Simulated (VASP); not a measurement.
# MoS2: single point with PBEsol

MoS2:

```
Mo S
1.0
     1.58759    0.91660    6.19394
    -1.58759    0.91660    6.19394
     0.00000   -1.83319    6.19394
Mo S
1 2
Direct
  0.99999 0.99999 0.99999
  0.41700 0.41700 0.41700
  0.24968 0.24968 0.24968
```

| Property | Result |
| --- | --- |
| Program | VASP 6.6.1 |
| Task | single point |
| Functional | PBEsol |
| Potentials or basis | VASP PAW PBE potentials, release 64 (Mo_sv, S) |
| Cutoff | 500 eV |
| k mesh | 3 × 3 × 3 |
| Occupations | gaussian, width 0.01 eV |
| Spin | no spin polarisation |

```json
{
  "Pressure": "-2.6 GPa",
  "Largest force": "0.365 eV/Å",
  "Band gap on the k mesh": "1.14 eV (least direct gap 1.66 eV)"
}
```

Forces in eV/Å, atoms in the order of the input:
```
Mo   0.000  0.000 -0.002
S    0.000  0.000 -0.363
S    0.000  0.000  0.365
```

Stress tensor (GPa, compression positive):
```
-2.93  0.00  0.00
 0.00 -2.93  0.00
 0.00  0.00 -1.95
```

Levels at points of the mesh, in eV from the valence-band top:
```
           k point  band 10  band 11  band 12  band 13  band 14  band 15  band 16  band 17
(0.00, 0.00, 0.00)    -2.10    -2.10    -1.14    -1.03     2.16     2.16     2.56     2.56
```

Wall time 26 s on 1 thread of Intel(R) Xeon(R) Processor (Emerald Rapids), with other jobs on the host, peak memory 0.3 GiB.

Caveat: the k points lie up to 0.77 Å⁻¹ apart; the PAW data sets were made with another functional, which shifts forces and pressure a little. A k mesh can miss the band edges.
